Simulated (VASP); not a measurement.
# NaTe2 in VASP: notebook

The runs below take NaTe2 through single point, with PBE.

Everything below comes from runs of VASP 6.6.1. Logs are shortened: lines on timing, memory, paths and dates and some standing lists are left out, and cuts for length are marked.

## (1) The cell of the first run

It takes space group C2/m (No. 12, monoclinic). The conventional cell has a = 6.362 Å, b = 6.357 Å, c = 5.003 Å, α = 90.00°, β = 90.26°, γ = 90.00°. Na (site symmetry 2/m) has 8 Te at 3.36 to 3.37 Å and 4 Na at 4.50 Å within 4.5 Å. Te (site symmetry -1) has 4 Te at 3.18 Å and 4 Na at 3.36 to 3.37 Å within 4.2 Å.

## (2) Single point, PBE

Input file INCAR:

```
  PREC = Accurate
  ENCUT = 520
  EDIFF = 1E-6
  ISMEAR = 0
  SIGMA = 0.1
  LREAL = False
  LASPH = True
  NELM = 80
  ALGO = Normal
  ISIF = 2
  LWAVE = False
  LCHARG = False
  GGA = PE
  NBANDS = 16
```

Input file KPOINTS:

```
regular mesh
0
Gamma
  4 4 4
```

Input file POSCAR:

```
NaTe2
1.0
    3.1392391819     -3.1785918269      0.5151442806
    3.1392391819      3.1785918269      0.5151442806
   -0.8322641300      0.0000000000      4.9337185286
Na Te
1 2
Direct
    0.0000000000      0.0000000000      0.5000000000
    0.5000000000      0.0000000000      0.0000000000
    0.0000000000      0.5000000000      0.0000000000
```

Potentials or basis: VASP PAW PBE potentials, release 64 (Na_pv, Te).

On the command line:

```bash
cat potpaw_PBE.64/Na_pv/POTCAR potpaw_PBE.64/Te/POTCAR > POTCAR
mpirun -np 1 vasp_std > vasp.out
```

OUTCAR:

```text
PREC = Accurate
   ENCUT = 520
   EDIFF = 1E-6
   ISMEAR = 0
   LREAL = False
   LASPH = True
   NELM = 80
   ISIF = 2
   GGA = PE

 ion  position               nearest neighbor table
   1  0.000  0.000  0.500-
   2  0.500  0.000  0.000-   3 3.18   3 3.18   3 3.18   3 3.18
   3  0.000  0.500  0.000-   2 3.18   2 3.18   2 3.18   2 3.18

  LATTYP: Found a base centered monoclinic cell.
 ALAT       =     6.3624511852
 B/A-ratio  =     0.9991720909
 C/A-ratio  =     0.7863986525
 COS(beta)  =    -0.0044668723

  Lattice vectors:

 A1 = (   3.1392391819,  -3.1785918269,   0.5151442806)
 A2 = (   3.1392391819,   3.1785918269,   0.5151442806)
 A3 = (  -0.8322641300,   0.0000000000,   4.9337185286)

Analysis of symmetry for initial positions (statically):
=====================================================================
 Subroutine PRICEL returns:
 Original cell was already a primitive cell.

 Routine SETGRP: Setting up the symmetry group for a
 base centered monoclinic supercell.

 Subroutine GETGRP returns: Found  4 space group operations
 (whereof  4 operations were pure point group operations)
 out of a pool of  4 trial point group operations.

The static configuration has the point symmetry C_2h.

Analysis of symmetry for dynamics (positions and initial velocities):
=====================================================================
 Subroutine PRICEL returns:
 Original cell was already a primitive cell.

 Routine SETGRP: Setting up the symmetry group for a
 base centered monoclinic supercell.

 Subroutine GETGRP returns: Found  4 space group operations
 (whereof  4 operations were pure point group operations)
 out of a pool of  4 trial point group operations.

The dynamic configuration has the point symmetry C_2h.

 Subroutine INISYM returns: Found  4 space group operations
 (whereof  4 operations are pure point group operations),
 and found     1 'primitive' translations

----------------------------------------------------------------------------------------

                                     Primitive cell

  volume of cell :     101.1864

  direct lattice vectors                    reciprocal lattice vectors
     3.139239182 -3.178591827  0.515144281     0.154984053 -0.157302361  0.026144108
     3.139239182  3.178591827  0.515144281     0.154984053  0.157302361  0.026144108
    -0.832264130  0.000000000  4.933718529    -0.032364695  0.000000000  0.197227308
[... 85 lines left out ...]
   EDIFF  = 0.1E-05   stopping-criterion for ELM
   LREAL  =      F    real-space projection
   EDIFFG = 0.1E-04   stopping-criterion for IOM
   NSW    =      0    number of steps for IOM
   IBRION =     -1    ionic relax: 0-MD 1-quasi-New 2-CG
   NFREE  =      0    steps in history (QN), initial steepest desc. (CG)
   ISIF   =      2    stress and relaxation
   ISYM   =      2    0-nonsym 1-usesym 2-fastsym
   POTIM  = 0.5000    time-step for ionic-motion
   TEBEG  =    0.0;   TEEND  =   0.0 temperature during run
   PSTRESS=    0.0 pullay stress
   NELECT =      19.0000    total number of electrons
   NUPDOWN=      -1.0000    fix difference up-down
   EMIN   =  10.00;   EMAX   =-10.00  energy-range for DOS
   EFERMI =   0.00;   METHOD = LEGACY
   ISMEAR =     0;   SIGMA  =   0.10  broadening in eV -4-tet -1-fermi 0-gaus
   EFERMI_NEDOS =   21; number of points for ismear=-14 and -15
   IALGO  =     38    algorithm
   IMIX   =      4    mixing-type and parameters
     AMIX     =   0.40;   BMIX     =  1.00
     AMIX_MAG =   1.60;   BMIX_MAG =  1.00
  volume/ion in A,a.u.               =      33.73       227.61
  Fermi-wavevector in a.u.,A,eV,Ry     =   0.937458  1.771539 11.957184  0.878828
  Thomas-Fermi vector in A             =   2.064571
   LORBIT       =      0    0 simple, 1 ext, 2 COOP (PROOUT), +10 PAW based schemes
   GGA     = PE    functional components
   LHFCALC =     F    Hartree Fock is set to
   AEXX    =    0.0000 exact exchange contribution
   IVDW    =     0    specifies the selected vdW correction
   LEPSILON=     F    determine dielectric tensor
   LRPA    =     F    only Hartree local field effects (RPA)
 non-spin polarized calculation
 Gauss-broadening in eV      SIGMA  =   0.10
  energy-cutoff  :      520.00
  volume of cell :      101.19
 maximum number of plane-waves:      2740
 NGX is ok and might be reduce to    36

 number of electron      18.9999984 magnetization

 Free energy of the ion-electron system (eV)
  ---------------------------------------------------
  ext. energy  EPLUGINS =         0.00000000
  ---------------------------------------------------
  free energy    TOTEN  =        -9.04239507 eV

  energy without entropy =       -9.03846487  energy(sigma->0) =       -9.04042997

 E-fermi :   4.1584     XC(G=0):  -8.1161

 val. band max:        3.8173343697   @ k =  -0.0000  -0.0000   0.2500
 cond. band min:       4.1977611413   @ k =   0.0000   0.0000   0.0000
 fundamental gap:      0.3804267716
 Fermi energy:         4.1584416896

 k-point     1 :       0.0000    0.0000    0.0000
  band No.  band energies     occupation
      1     -20.5524      2.00000
      2     -20.5494      2.00000
      3     -20.5494      2.00000
      4      -8.8041      2.00000
      5      -4.9741      2.00000
      6       0.1415      2.00000
[... 433 lines left out ...]
      3     -20.5515      2.00000
      4      -6.8692      2.00000
      5      -6.8601      2.00000
      6      -1.5607      2.00000
[... 8 lines left out ...]
     15      12.1810      0.00000
     16      13.4224      0.00000

------------------------ aborting loop because EDIFF is reached ----------------------------------------

  FORCE on cell =-STRESS in cart. coord.  units (eV):
  Direction    XX          YY          ZZ          XY          YZ          ZX
  --------------------------------------------------------------------------------------
  -------------------------------------------------------------------------------------
  Total        0.0045659      0.0330932      0.0796307      0.0000000      0.0000000     -0.0031168
  in kB        0.0722953      0.5239951      1.2608669      0.0000000      0.0000000     -0.0493505
  external PRESSURE =       0.6190525 kB  Pullay stress =       0.0000000 kB

 VOLUME and BASIS-vectors are now :
 -----------------------------------------------------------------------------
  energy-cutoff  :      520.00
  volume of cell :      101.19
      direct lattice vectors                 reciprocal lattice vectors
     3.139239182 -3.178591827  0.515144281     0.154984053 -0.157302361  0.026144108
     3.139239182  3.178591827  0.515144281     0.154984053  0.157302361  0.026144108
    -0.832264130  0.000000000  4.933718529    -0.032364695  0.000000000  0.197227308

 POSITION                                       TOTAL-FORCE (eV/Angst)
 -----------------------------------------------------------------------------------
     -0.41613      0.00000      2.46686         0.000000      0.000000      0.000000
      1.56962     -1.58930      0.25757        -0.000000      0.000000      0.000000
      1.56962      1.58930      0.25757         0.000000     -0.000000      0.000000
 -----------------------------------------------------------------------------------
    total drift:                                0.000000     -0.000000     -0.000000

  FREE ENERGIE OF THE ION-ELECTRON SYSTEM (eV)
  ---------------------------------------------------
  free  energy   TOTEN  =        -9.0423950667 eV

  energy  without entropy=       -9.0384648682  energy(sigma->0) =       -9.04042997
```

OSZICAR:

```text
N       E                     dE             d eps       ncg     rms          rms(c)
DAV:   1     0.104753698014E+03    0.10475E+03   -0.81085E+03   768   0.999E+02
DAV:   2    -0.126369053323E+01   -0.10602E+03   -0.10105E+03   872   0.230E+02
DAV:   3    -0.891900732108E+01   -0.76553E+01   -0.75358E+01   944   0.614E+01
DAV:   4    -0.909557344859E+01   -0.17657E+00   -0.17651E+00  1136   0.966E+00
DAV:   5    -0.909809381010E+01   -0.25204E-02   -0.25203E-02   992   0.103E+00    0.722E+00
DAV:   6    -0.905159644224E+01    0.46497E-01   -0.36058E-02  1056   0.122E+00    0.458E+00
DAV:   7    -0.904196998501E+01    0.96265E-02   -0.79687E-02   904   0.164E+00    0.203E-01
DAV:   8    -0.904183938260E+01    0.13060E-03   -0.58611E-03   936   0.519E-01    0.118E-01
DAV:   9    -0.904211561608E+01   -0.27623E-03   -0.22690E-04   944   0.138E-01    0.447E-02
DAV:  10    -0.904237765376E+01   -0.26204E-03   -0.36318E-04   824   0.955E-02    0.304E-02
DAV:  11    -0.904238781248E+01   -0.10159E-04   -0.88801E-06  1008   0.265E-02    0.133E-02
DAV:  12    -0.904239504846E+01   -0.72360E-05   -0.12757E-05   816   0.153E-02    0.885E-03
DAV:  13    -0.904239506667E+01   -0.18216E-07   -0.24006E-07   792   0.580E-03
   1 F= -.90423951E+01 E0= -.90404300E+01  d E =-.393020E-02
```

Run time: 20 s. Hardware: 1 thread of Intel Xeon 6975P-C (Granite Rapids), shared host; peak memory 0.22 GiB.

Results:

```yaml
Free_energy: -9.0424 eV
Pressure: 0.1 GPa
Band_gap_on_the_k_mesh: zero (an odd number of electrons rules out a gap without spin polarisation)
```

Caveat: spin-orbit coupling is left out, which moves the levels of the heavy elements; an odd number of electrons without spin polarisation forces a metal; a magnetic or distorted state may lie lower.

## (3) Single point, PBE

Input file INCAR:

```
PREC = Accurate ; ENCUT = 520
EDIFF = 1E-6 ; ISMEAR = 0
SIGMA = 0.2 ; LREAL = F
LASPH = T ; NELM = 80
ALGO = Normal ; ISIF = 2
LWAVE = F ; LCHARG = T
GGA = PE ; LELF = T
LVHAR = T ; NBANDS = 28
```

Input file KPOINTS:

```
Automatic mesh
0
Gamma
  6 6 2
```

Input file POSCAR:

```
NaTe2
1.0
    4.4967665384      0.0000000000      0.0000000000
    0.0000000000      4.4967665384      0.0000000000
    0.0000000000      0.0000000000      9.9789457470
Na Te
2 4
Direct
    0.0000000000      0.0000000000      0.2500000000
    0.0000000000      0.0000000000      0.7500000000
    0.5000000000      0.0000000000      0.0000000000
    0.5000000000      0.0000000000      0.5000000000
    0.0000000000      0.5000000000      0.0000000000
    0.0000000000      0.5000000000      0.5000000000
```

Potentials or basis: VASP PAW PBE potentials, release 64 (Na_pv, Te).

On the command line:

```bash
cat potpaw_PBE.64/Na_pv/POTCAR potpaw_PBE.64/Te/POTCAR > POTCAR
mpirun -np 1 vasp_std > vasp.out
```

OUTCAR:

```text
PREC = Accurate
   ENCUT = 520
   EDIFF = 1E-6
   ISMEAR = 0
   LREAL = F
   LASPH = T
   NELM = 80
   ISIF = 2
   GGA = PE

 ion  position               nearest neighbor table
   1  0.000  0.000  0.250-
   2  0.000  0.000  0.750-
   3  0.500  0.000  0.000-   5 3.18   5 3.18   5 3.18   5 3.18
   4  0.500  0.000  0.500-   6 3.18   6 3.18   6 3.18   6 3.18
   5  0.000  0.500  0.000-   3 3.18   3 3.18   3 3.18   3 3.18
   6  0.000  0.500  0.500-   4 3.18   4 3.18   4 3.18   4 3.18
[... 837 lines left out ...]
  -------------------------------------------------------------------------------------
  Total        0.0688572      0.0688572     -0.1400016      0.0000000      0.0000000      0.0000000
  in kB        0.5467321      0.5467321     -1.1116252      0.0000000      0.0000000      0.0000000
  external PRESSURE =      -0.0060536 kB  Pullay stress =       0.0000000 kB

 VOLUME and BASIS-vectors are now :
 -----------------------------------------------------------------------------
  energy-cutoff  :      520.00
  volume of cell :      201.78
      direct lattice vectors                 reciprocal lattice vectors
     4.496766538  0.000000000  0.000000000     0.222382014  0.000000000  0.000000000
     0.000000000  4.496766538  0.000000000     0.000000000  0.222382014  0.000000000
     0.000000000  0.000000000  9.978945747     0.000000000  0.000000000  0.100210987

 POSITION                                       TOTAL-FORCE (eV/Angst)
 -----------------------------------------------------------------------------------
      0.00000      0.00000      2.49474         0.000000      0.000000     -0.000000
      0.00000      0.00000      7.48421         0.000000      0.000000     -0.000000
      2.24838      0.00000      0.00000        -0.000000      0.000000      0.000000
      2.24838      0.00000      4.98947        -0.000000      0.000000     -0.000000
      0.00000      2.24838      0.00000         0.000000     -0.000000     -0.000000
      0.00000      2.24838      4.98947         0.000000     -0.000000     -0.000000
 -----------------------------------------------------------------------------------
    total drift:                                0.000000     -0.000000     -0.000000

  FREE ENERGIE OF THE ION-ELECTRON SYSTEM (eV)
  ---------------------------------------------------
  free  energy   TOTEN  =       -17.9519519123 eV

  energy  without entropy=      -17.8976076598  energy(sigma->0) =      -17.92477979
```

OSZICAR:

```text
N       E                     dE             d eps       ncg     rms          rms(c)
DAV:   1     0.265458506482E+03    0.26546E+03   -0.15870E+04  1136   0.119E+03
DAV:   2     0.596013028587E+01   -0.25950E+03   -0.24968E+03  1300   0.268E+02
DAV:   3    -0.172375449406E+02   -0.23198E+02   -0.22603E+02  1440   0.883E+01
DAV:   4    -0.180052957881E+02   -0.76775E+00   -0.76397E+00  1400   0.155E+01
DAV:   5    -0.180289658929E+02   -0.23670E-01   -0.23668E-01  1608   0.270E+00    0.985E+00
DAV:   6    -0.179608880104E+02    0.68078E-01   -0.57358E-02  1356   0.133E+00    0.631E+00
DAV:   7    -0.179516874816E+02    0.92005E-02   -0.12970E-01  1220   0.178E+00    0.359E-01
DAV:   8    -0.179505844004E+02    0.11031E-02   -0.91800E-03  1240   0.543E-01    0.138E-01
DAV:   9    -0.179513117110E+02   -0.72731E-03   -0.54341E-04  1340   0.132E-01    0.702E-02
DAV:  10    -0.179518518725E+02   -0.54016E-03   -0.48497E-04  1184   0.904E-02    0.230E-02
DAV:  11    -0.179519342696E+02   -0.82397E-04   -0.71834E-05  1204   0.333E-02    0.134E-02
DAV:  12    -0.179519507911E+02   -0.16521E-04   -0.22434E-05  1168   0.178E-02    0.164E-03
DAV:  13    -0.179519518612E+02   -0.10701E-05   -0.17832E-06  1092   0.620E-03    0.308E-03
DAV:  14    -0.179519519123E+02   -0.51078E-07   -0.42823E-08   704   0.127E-03
   1 F= -.17951952E+02 E0= -.17924780E+02  d E =-.543443E-01
```

Run time: 70 s. Hardware: 1 thread of Intel Xeon 6975P-C (Granite Rapids), shared host; peak memory 0.35 GiB.

Results:

| Item | Value |
| --- | --- |
| Free energy | -17.9520 eV |
| Pressure | 0.0 GPa |
| Band gap on the k mesh | zero (bands 19 and 20 overlap by 4.25 eV) |

Caveat: spin-orbit coupling is left out, which moves the levels of the heavy elements.

## (4) Single point, PBE

This run uses another cell than the first one, of 33.63 Å³/atom.

Input file INCAR:

```
PREC = Accurate ; ENCUT = 520
EDIFF = 1E-6 ; ISMEAR = 0
SIGMA = 0.1 ; LREAL = False
LASPH = True ; NELM = 100
ALGO = Normal ; ISIF = 2
LWAVE = False ; LCHARG = True
GGA = PE ; LELF = True
LVHAR = True ; NBANDS = 16
```

Input file KPOINTS:

```
Automatic mesh
0
Gamma
  10 10 10
```

Input file POSCAR:

```
NaTe2
1.0
    4.4967665384      0.0000000000      0.0000000000
    0.0000000000      4.4967665384      0.0000000000
    0.0000000000      0.0000000000      4.9894728735
Na Te
1 2
Direct
    0.0000000000      0.0000000000      0.5000000000
    0.5000000000      0.0000000000      0.0000000000
    0.0000000000      0.5000000000      0.0000000000
```

On the command line:

```bash
cat potpaw_PBE.64/Na_pv/POTCAR potpaw_PBE.64/Te/POTCAR > POTCAR
mpirun -np 1 vasp_std > vasp.out
```

Run time: 73 s. Hardware: 1 thread of Intel Xeon 6975P-C (Granite Rapids), shared host; peak memory 0.34 GiB.

Results (log left out):

- Free energy: -8.9728 eV
- Pressure: 0.0 GPa
- Band gap on the k mesh: zero (an odd number of electrons rules out a gap without spin polarisation)

Levels at points of the mesh, in eV from the Fermi level:
| k point | band 6 | band 7 | band 8 | band 9 | band 10 | band 11 | band 12 | band 13 |
| --- | --- | --- | --- | --- | --- | --- | --- | --- |
| (0.00, 0.00, 0.00) | -3.59 | -3.59 | -2.96 | 0.43 | 1.44 | 2.18 | 2.18 | 2.75 |
| (0.50, 0.00, 0.00) | -1.77 | -1.63 | -1.59 | -1.55 | -1.54 | -1.24 | 3.16 | 3.39 |
| (0.50, 0.50, 0.00) | -5.46 | -5.03 | -1.25 | -1.25 | 3.52 | 3.73 | 4.14 | 4.48 |
| (0.00, 0.00, 0.50) | -4.13 | -3.52 | -3.52 | -0.28 | 2.22 | 2.22 | 3.04 | 5.06 |
| (0.50, 0.00, 0.50) | -2.66 | -2.48 | -1.71 | -1.48 | -1.46 | -1.13 | 5.24 | 5.77 |
| (0.50, 0.50, 0.50) | -5.29 | -4.93 | -2.07 | -2.07 | 2.05 | 2.91 | 3.59 | 3.77 |

Caveat: spin-orbit coupling is left out, which moves the levels of the heavy elements; an odd number of electrons without spin polarisation forces a metal; a magnetic or distorted state may lie lower.

[end of part 1 of 2]

The gap in the log of VASP goes by the Fermi energy; the results here count the filled bands.